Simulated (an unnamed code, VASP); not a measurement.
# Si15SnC15 in VASP and in the unnamed code

```
Si Sn C
1.0
    -4.37971    4.37971   -4.37971
     4.37971    4.37971    4.37971
     4.37971   -4.37971   -4.37971
Si Sn C
15 1 15
Direct
  0.99770 0.99772 0.74140
  0.98102 0.24980 0.49805
  0.99917 0.50199 0.24345
  0.00041 0.74347 0.99729
  0.24982 0.98106 0.49792
  0.24635 0.50342 0.99866
  0.25534 0.75655 0.75565
  0.50201 0.99929 0.24349
  0.50340 0.24646 0.99866
  0.51963 0.51970 0.76234
  0.50313 0.74700 0.50038
  0.74349 0.00047 0.99719
  0.75650 0.25534 0.75563
  0.74704 0.50319 0.50036
  0.75472 0.75475 0.25469
  0.25422 0.25422 0.29417
  0.00394 0.25041 0.74842
  0.00479 0.50333 0.49942
  0.99947 0.75537 0.25022
  0.25037 0.00396 0.74835
  0.97857 0.97857 0.98002
  0.25055 0.51973 0.25238
  0.25244 0.75423 0.99937
  0.50338 0.00475 0.49937
  0.51974 0.25071 0.25243
  0.49630 0.49636 0.99330
  0.49559 0.74798 0.74551
  0.75546 0.99962 0.25018
  0.75416 0.25244 0.99931
  0.74789 0.49564 0.74545
  0.74927 0.74931 0.49620
```

Alike in both runs: functional PBE; k mesh 1 × 1 × 1; occupations fermi-dirac, width 0.01 eV; no spin polarisation.

The unnamed code relaxed the structure, and its values are those at the end. VASP's run is a single point on that final structure, the one shown.

```csv
,VASP,unnamed code
version,VASP 6.6.1,unnamed code
potentials or method,"VASP PAW PBE potentials, release 64 (Si, Sn_d, C), cutoff 520 eV",plane-wave PAW DFT
valence electrons in the cell,134,134
```

|  | VASP | unnamed code | unnamed code less VASP |
| --- | --- | --- | --- |
| rms of the force components (eV/Å) | 0.006 | 0.003 | -0.0026 |

How long it took:

|  | VASP | unnamed code |
| --- | --- | --- |
| wall time | not given | 5.5 s |
| run on | 1 core | 8 threads |
| processor | Intel Xeon 8259CL | Intel Xeon 6975P-C (Granite Rapids) |
| launch command | `mpirun -np 1 vasp_gam > vasp.out` | `dft run input.yaml --threads 8 --pin off --max-ram 19783MiB --backend cpu --events-out ev --progress --plain --runs-dir out` |

Each run was timed once on a host shared with other jobs, which can slow it. The unnamed code's time covers its whole relaxation, of 11 steps. The unnamed code was a development build.
